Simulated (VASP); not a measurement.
# GeSe in VASP: single point with PBE+D3(BJ)

Aim: the single point of GeSe with PBE+D3(BJ).

All numbers are computed with VASP 6.6.1; they aren't measurements. Logs are shortened: lines on timing, memory, paths and dates and some standing lists are left out, and cuts for length are marked.

## Step 1: The cell of the first run

The cell holds a slab with vacuum, 8 atoms: a = 3.963 Å, b = 4.233 Å, c = 22.702 Å, α = 90.00°, β = 90.00°, γ = 90.00°.

## Step 2: Single point, PBE+D3(BJ)

The input, INCAR:

```
PREC = Accurate
ENCUT = 410
EDIFF = 1E-6
ISMEAR = 0
SIGMA = 0.05
LREAL = False
LASPH = True
NELM = 120
ALGO = Normal
ISIF = 2
LWAVE = False
LCHARG = False
LDIPOL = True
IDIPOL = 3
DIPOL = 0.5 0.5 0.395
GGA = PE
IVDW = 12
NBANDS = 50
GGA_COMPAT = False
NELMDL = -8
```

The input, KPOINTS:

```
Automatic mesh
0
Gamma
  7 6 1
```

The input, POSCAR:

```
GeSe
1.0
    3.9628572280      0.0000000000      0.0000000000
    0.0000000000      4.2334887882      0.0000000000
    0.0000000000      0.0000000000     22.7020386068
Ge Se
4 4
Direct
    0.7500000000      0.5989648957      0.2021365151
    0.2500000000      0.0989648957      0.3088757118
    1.7500000000      1.5989648957      0.4801300210
    1.2500000000      1.0989648957      0.5868692177
    0.2500000000      0.0174857412      0.1982200840
    0.7500000000      0.5174857412      0.3127921429
    1.2500000000      1.0174857412      0.4762135899
    1.7500000000      1.5174857412      0.5907856488
```

Potentials or basis: VASP PAW PBE potentials, release 64 (Ge_d, Se).

Started as:

```bash
> cat potpaw_PBE.64/Ge_d/POTCAR potpaw_PBE.64/Se/POTCAR > POTCAR
> mpirun -np 1 vasp_std > vasp.out
```

OUTCAR:

```text
PREC = Accurate
   ENCUT = 410
   EDIFF = 1E-6
   ISMEAR = 0
   LREAL = False
   LASPH = True
   NELM = 120
   ISIF = 2
   GGA = PE
   IVDW = 12
   NELMDL = -8
 IVDW          = 12

 ion  position               nearest neighbor table
   1  0.750  0.599  0.202-   6 2.54   5 2.66   5 2.66
   2  0.250  0.099  0.309-   5 2.54   6 2.66   6 2.66
   3  0.750  0.599  0.480-   8 2.54   7 2.66   7 2.66
   4  0.250  0.099  0.587-   7 2.54   8 2.66   8 2.66
   5  0.250  0.017  0.198-   2 2.54   1 2.66   1 2.66
   6  0.750  0.517  0.313-   1 2.54   2 2.66   2 2.66
   7  0.250  0.017  0.476-   4 2.54   3 2.66   3 2.66
   8  0.750  0.517  0.591-   3 2.54   4 2.66   4 2.66

  LATTYP: Found a simple orthorhombic cell.
 ALAT       =     3.9628572280
 B/A-ratio  =     1.0682920289
 C/A-ratio  =     5.7287046443

  Lattice vectors:

 A1 = (   3.9628572280,   0.0000000000,   0.0000000000)
 A2 = (   0.0000000000,   4.2334887882,   0.0000000000)
 A3 = (   0.0000000000,   0.0000000000,  22.7020386068)

Analysis of symmetry for initial positions (statically):
=====================================================================
 Subroutine PRICEL returns:
 Original cell was already a primitive cell.

 Routine SETGRP: Setting up the symmetry group for a
 simple orthorhombic supercell.

 Subroutine GETGRP returns: Found  4 space group operations
 (whereof  1 operations were pure point group operations)
 out of a pool of  8 trial point group operations.

The static configuration has the point symmetry C_1 .
 The point group associated with its full space group is C_2v.

Analysis of symmetry for dynamics (positions and initial velocities):
=====================================================================
 Subroutine PRICEL returns:
 Original cell was already a primitive cell.

 Routine SETGRP: Setting up the symmetry group for a
 simple orthorhombic supercell.

 Subroutine GETGRP returns: Found  4 space group operations
 (whereof  1 operations were pure point group operations)
 out of a pool of  8 trial point group operations.

The dynamic configuration has the point symmetry C_1 .
 The point group associated with its full space group is C_2v.

 Subroutine INISYM returns: Found  4 space group operations
 (whereof  1 operations are pure point group operations),
 and found     1 'primitive' translations

----------------------------------------------------------------------------------------

                                     Primitive cell

  volume of cell :     380.8656

  direct lattice vectors                    reciprocal lattice vectors
     3.962857228  0.000000000  0.000000000     0.252343181  0.000000000  0.000000000
     0.000000000  4.233488788  0.000000000     0.000000000  0.236211798  0.000000000
     0.000000000  0.000000000 22.702038607     0.000000000  0.000000000  0.044048908

  length of vectors
     3.962857228  4.233488788 22.702038607     0.252343181  0.236211798  0.044048908

  position of ions in fractional coordinates (direct lattice)
     0.750000000  0.598964896  0.202136515
     0.250000000  0.098964896  0.308875712
     0.750000000  0.598964896  0.480130021
     0.250000000  0.098964896  0.586869218
     0.250000000  0.017485741  0.198220084
     0.750000000  0.517485741  0.312792143
     0.250000000  0.017485741  0.476213590
     0.750000000  0.517485741  0.590785649

  ion indices of the primitive-cell ions
   primitive index   ion index
                 1           1
                 2           2
                 3           3
                 4           4
                 5           5
                 6           6
                 7           7
                 8           8

----------------------------------------------------------------------------------------

 KPOINTS: Automatic mesh

Automatic generation of k-mesh.
 Grid dimensions read from file:
 generate k-points for:    7    6    1

 Generating k-lattice:

  Cartesian coordinates                     Fractional coordinates (reciprocal lattice)
     0.036049026  0.000000000  0.000000000     0.142857143  0.000000000  0.000000000
     0.000000000  0.039368633  0.000000000     0.000000000  0.166666667  0.000000000
     0.000000000  0.000000000  0.044048908     0.000000000  0.000000000  1.000000000

  Length of vectors
     0.036049026  0.039368633  0.044048908

  Shift w.r.t. Gamma in fractional coordinates (k-lattice)
     0.000000000  0.000000000  0.000000000

 Subroutine IBZKPT returns following result:
 ===========================================

 Found     16 irreducible k-points:

 Following reciprocal coordinates:
            Coordinates               Weight
  0.000000  0.000000  0.000000      1.000000
  0.142857  0.000000  0.000000      2.000000
  0.285714  0.000000  0.000000      2.000000
  0.428571  0.000000  0.000000      2.000000
  0.000000  0.166667  0.000000      2.000000
  0.142857  0.166667  0.000000      4.000000
[... 8 lines left out ...]
  0.285714  0.500000  0.000000      2.000000
  0.428571  0.500000  0.000000      2.000000
   k-points           NKPTS =     16   k-points in BZ     NKDIM =     16   number of bands    NBANDS=     50
   number of dos      NEDOS =    301   number of ions     NIONS =      8
   total plane-waves  NPLWV = 117600
   dimension x,y,z NGX =    28 NGY =   28 NGZ =  150
   dimension x,y,z NGXF=    56 NGYF=   56 NGZF=  300
   ions per type =               4   4
   NGX,Y,Z   is equivalent  to a cutoff of  11.75, 11.00, 10.98 a.u.
   NGXF,Y,Z  is equivalent  to a cutoff of  23.49, 21.99, 21.97 a.u.
 SYSTEM =  unknown system
   PREC   = accura    normal or accurate (medium, high low for compatibility)
   ISTART =      0    job   : 0-new  1-cont  2-samecut
   ICHARG =      2    charge: 1-file 2-atom 10-const
   ISPIN  =      1    spin polarized calculation?
   LNONCOLLINEAR =      F non collinear calculations
   LSORBIT =      F    spin-orbit coupling
   LASPH  =      T    aspherical Exc in radial PAW
   ENCUT  =  410.0 eV  30.13 Ry    5.49 a.u.   6.54  6.99 37.48*2*pi/ulx,y,z
   NELM   =    120;   NELMIN=  2; NELMDL= -8     # of ELM steps
   EDIFF  = 0.1E-05   stopping-criterion for ELM
   LREAL  =      F    real-space projection
   EDIFFG = 0.1E-04   stopping-criterion for IOM
   NSW    =      0    number of steps for IOM
   IBRION =     -1    ionic relax: 0-MD 1-quasi-New 2-CG
   NFREE  =      0    steps in history (QN), initial steepest desc. (CG)
   ISIF   =      2    stress and relaxation
   ISYM   =      2    0-nonsym 1-usesym 2-fastsym
   POTIM  = 0.5000    time-step for ionic-motion
   TEBEG  =    0.0;   TEEND  =   0.0 temperature during run
   PSTRESS=    0.0 pullay stress
   NELECT =      80.0000    total number of electrons
   NUPDOWN=      -1.0000    fix difference up-down
   EMIN   =  10.00;   EMAX   =-10.00  energy-range for DOS
   EFERMI =   0.00;   METHOD = LEGACY
   ISMEAR =     0;   SIGMA  =   0.05  broadening in eV -4-tet -1-fermi 0-gaus
   EFERMI_NEDOS =   21; number of points for ismear=-14 and -15
   IALGO  =     38    algorithm
   IMIX   =      4    mixing-type and parameters
     AMIX     =   0.40;   BMIX     =  1.00
     AMIX_MAG =   1.60;   BMIX_MAG =  1.00
  volume/ion in A,a.u.               =      47.61       321.28
  Fermi-wavevector in a.u.,A,eV,Ry     =   0.973153  1.838992 12.885070  0.947026
  Thomas-Fermi vector in A             =   2.103509
   LORBIT       =      0    0 simple, 1 ext, 2 COOP (PROOUT), +10 PAW based schemes
   GGA     = PE    functional components
   LHFCALC =     F    Hartree Fock is set to
   AEXX    =    0.0000 exact exchange contribution
   IVDW    =    12    specifies the selected vdW correction
   LEPSILON=     F    determine dielectric tensor
   LRPA    =     F    only Hartree local field effects (RPA)
 non-spin polarized calculation
 Gauss-broadening in eV      SIGMA  =   0.05
  energy-cutoff  :      410.00
  volume of cell :      380.87
 maximum number of plane-waves:      7222
 NGX is ok and might be reduce to    28
   NGX = 13   NGY = 13   NGZ = 75

 dipolmoment           0.000000      0.000000     -0.000009 electrons x Angstroem

 number of electron      79.9999943 magnetization

 dipolmoment           0.000000      0.000000      0.000006 electrons x Angstroem

 Free energy of the ion-electron system (eV)
  ---------------------------------------------------
  ext. energy  EPLUGINS =         0.00000000
  ---------------------------------------------------
  free energy    TOTEN  =       -33.74723742 eV

  energy without entropy =      -33.74723742  energy(sigma->0) =      -33.74723742

 E-fermi :  -0.1548     XC(G=0):  -5.4374

 val. band max:       -0.3934798176   @ k =   0.0000   0.3333   0.0000
 cond. band min:       0.8507185669   @ k =   0.4286   0.0000   0.0000
 fundamental gap:      1.2441983845
 Fermi energy:        -0.1547801002

 k-point     1 :       0.0000    0.0000    0.0000
  band No.  band energies     occupation
      1     -24.8087      2.00000
      2     -24.8086      2.00000
      3     -24.8083      2.00000
      4     -24.8082      2.00000
      5     -24.7968      2.00000
      6     -24.7967      2.00000
[... 42 lines left out ...]
     49       3.9588      0.00000
     50       4.4371      0.00000

 k-point     2 :       0.1429    0.0000    0.0000
  band No.  band energies     occupation
      1     -24.8093      2.00000
      2     -24.8092      2.00000
      3     -24.8074      2.00000
      4     -24.8073      2.00000
      5     -24.7977      2.00000
      6     -24.7976      2.00000
[... 42 lines left out ...]
     49       4.1419      0.00000
     50       4.4535      0.00000

 k-point     3 :       0.2857    0.0000    0.0000
  band No.  band energies     occupation
      1     -24.8107      2.00000
      2     -24.8106      2.00000
      3     -24.8053      2.00000
      4     -24.8052      2.00000
      5     -24.7991      2.00000
      6     -24.7990      2.00000
[... 42 lines left out ...]
     49       3.2430      0.00000
     50       3.3101      0.00000

 k-point     4 :       0.4286    0.0000    0.0000
  band No.  band energies     occupation
      1     -24.8118      2.00000
      2     -24.8117      2.00000
      3     -24.8040      2.00000
      4     -24.8040      2.00000
      5     -24.7997      2.00000
      6     -24.7996      2.00000
[... 575 lines left out ...]
 k-point    15 :       0.2857    0.5000    0.0000
  band No.  band energies     occupation
      1     -24.8127      2.00000
      2     -24.8126      2.00000
      3     -24.8051      2.00000
      4     -24.8050      2.00000
      5     -24.8010      2.00000
      6     -24.8010      2.00000
[... 42 lines left out ...]
     49       4.8214      0.00000
     50       4.8332      0.00000

 k-point    16 :       0.4286    0.5000    0.0000
  band No.  band energies     occupation
      1     -24.8143      2.00000
      2     -24.8143      2.00000
      3     -24.8051      2.00000
      4     -24.8051      2.00000
      5     -24.8010      2.00000
      6     -24.8009      2.00000
[... 42 lines left out ...]
     49       5.1270      0.00000
     50       5.1441      0.00000

------------------------ aborting loop because EDIFF is reached ----------------------------------------

 vacuum level on the upper side and lower side of the slab       (xc-potential included)        -0.147        -0.149

 Edisp (eV)   -2.20076

 E8    (eV) :    -0.9730

  FORCE on cell =-STRESS in cart. coord.  units (eV):
  Direction    XX          YY          ZZ          XY          YZ          ZX
  --------------------------------------------------------------------------------------
  -------------------------------------------------------------------------------------
  Total      -0.18642    -0.17280    -0.68796     0.00000     0.00000     0.00000
  in kB      -0.78420    -0.72690    -2.89403     0.00000     0.00000     0.00000
  external pressure =       -1.47 kB  Pullay stress =        0.00 kB

 VOLUME and BASIS-vectors are now :
 -----------------------------------------------------------------------------
  energy-cutoff  :      410.00
  volume of cell :      380.87
      direct lattice vectors                 reciprocal lattice vectors
     3.962857228  0.000000000  0.000000000     0.252343181  0.000000000  0.000000000
     0.000000000  4.233488788  0.000000000     0.000000000  0.236211798  0.000000000
     0.000000000  0.000000000 22.702038607     0.000000000  0.000000000  0.044048908

 POSITION                                       TOTAL-FORCE (eV/Angst)
 -----------------------------------------------------------------------------------
      2.97214      2.53571      4.58891         0.000000      0.022425     -0.032738
      0.99071      0.41897      7.01211        -0.000000     -0.024729      0.208174
      2.97214      2.53571     10.89993         0.000000     -0.024729     -0.208174
      0.99071      0.41897     13.32313         0.000000      0.022425      0.032738
      0.99071      0.07403      4.50000         0.000000     -0.016416     -0.081228
      2.97214      2.19077      7.10102         0.000000      0.018721      0.165942
      0.99071      0.07403     10.81102         0.000000      0.018721     -0.165942
      2.97214      2.19077     13.41204         0.000000     -0.016416      0.081228
 -----------------------------------------------------------------------------------
    total drift:                                0.000000      0.001771     -0.000216

  FREE ENERGIE OF THE ION-ELECTRON SYSTEM (eV)
  ---------------------------------------------------
  free  energy   TOTEN  =       -35.9479956218 eV

  energy  without entropy=      -35.9479956218  energy(sigma->0) =      -35.94799562

 vacuum level on the upper side and lower side of the slab         4.190         4.189
```

Wall time 9.6 min (1 thread of Oxide Virtual Turin-like, shared host); peak memory 0.4 GiB.

Results:

* Free energy: -35.9480 eV
* Largest force: 0.210 eV/Å
* Band gap on the k mesh: 1.24 eV (least direct gap 1.55 eV)
* Dispersion energy per atom: -0.275 eV

Forces on the atoms (eV/Å):
```
Ge   0.000  0.022 -0.033
Ge   0.000 -0.025  0.208
Ge   0.000 -0.025 -0.208
Ge   0.000  0.022  0.033
Se   0.000 -0.016 -0.081
Se   0.000  0.019  0.166
Se   0.000  0.019 -0.166
Se   0.000 -0.016  0.081
```
